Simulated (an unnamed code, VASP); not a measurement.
**CdSe4: VASP beside the unnamed code**

```
Cd Se
1.0
     6.59073    0.00000   -0.08370
     0.00000    5.60821    0.00000
    -2.16718    0.00000    8.12094
Cd Se
2 8
Direct
  0.00000 0.50000 0.50000
  0.00000 0.00000 0.00000
  0.66948 0.42957 0.08501
  0.33052 0.57043 0.91499
  0.20093 0.19525 0.80388
  0.79907 0.80475 0.19612
  0.33052 0.92957 0.41499
  0.66948 0.07043 0.58501
  0.79907 0.69525 0.69612
  0.20093 0.30475 0.30388
```

Alike in both runs: functional PBE; k mesh 6 × 6 × 4; no spin polarisation.

The unnamed code relaxed the structure, and its values are those at the end. VASP's run is a single point on that final structure, the one shown.

|  | VASP | unnamed code |
| --- | --- | --- |
| version | VASP 6.6.1 | unnamed code |
| potentials or method | VASP PAW PBE potentials, release 64 (Cd, Se) | scalar-relativistic, plane waves, PAW |
| plane-wave cutoff (eV) | 520 | 420 |
| occupations | gaussian, width 0.01 eV | fixed |
| valence electrons in the cell | 72 | 168 |

|  | VASP | unnamed code | unnamed code less VASP |
| --- | --- | --- | --- |
| gap on the k mesh at the Fermi level (eV) | 0.69 | 0.69 | +0.004 |
| least direct gap on the mesh (eV) | 0.76 | 0.76 | +0.002 |
| pressure (GPa) | 0.2 | 0.0 | -0.16 |
| rms of the force components (eV/Å) | 0.016 | 0.001 | -0.0157 |

VASP's potentials hold 72 valence electrons a cell and the unnamed code's 168, so a difference there can come from the potentials and not from the codes.

How long it took:

|  | VASP | unnamed code |
| --- | --- | --- |
| wall time | not given | 65 s |
| run on | 1 core | 3 threads |
| processor | Intel Xeon Platinum 8488C (Sapphire Rapids) | AMD EPYC 9R45 (Zen 5) |
| launch command | `mpirun -np 1 vasp_std > vasp.out` | `dft run input.yaml --threads 3 --pin off --max-ram 7680MiB --backend cpu --events-out ev --progress --plain --runs-dir out` |

Each time is that of a single run on a host shared with other jobs, which can slow it. The unnamed code's time covers its whole relaxation, of 6 steps. The unnamed code was a development build. These times show the scale of the cost.
